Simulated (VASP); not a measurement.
A run of VASP 6.6.1:

INCAR

```
ALGO = Normal
EDIFF = 1E-6
ENCUT = 600
GGA = PE
GGA_COMPAT = F
ISIF = 2
ISMEAR = 0
LASPH = T
LCHARG = F
LREAL = F
LWAVE = F
NBANDS = 18
NELM = 120
PREC = Accurate
SIGMA = 0.1
```

KPOINTS

```
k-points
0
Gamma
  6 6 4
```

File POSCAR:

```
MgSnN
1.0
    4.4892048300      0.0000000000      0.0000000000
   -2.2446024200      3.8877654300      0.0000000000
    0.0000000000      0.0000000000      4.2287879500
Mg Sn N
1 1 1
Direct
    0.0000000000      0.0000000000      0.5000000000
    0.6666666700      0.3333333300      0.0000000000
    0.6666666700      0.3333333300      0.5000000000
```

Potentials or basis: VASP PAW PBE potentials, release 64 (Mg, Sn_d, N).

Command:

```sh
$ cat potpaw_PBE.64/Mg/POTCAR potpaw_PBE.64/Sn_d/POTCAR potpaw_PBE.64/N/POTCAR > POTCAR
$ mpirun -np 1 vasp_std > vasp.out
```

Hardware: 1 thread of Intel Xeon 8259CL, on a shared host.

Task: Estimate the wall time of this run.

Result: Wall time 50 s on 1 thread of Intel Xeon 8259CL (shared host), peak memory 0.22 GiB. Counts: scf iterations 14, k points 21.
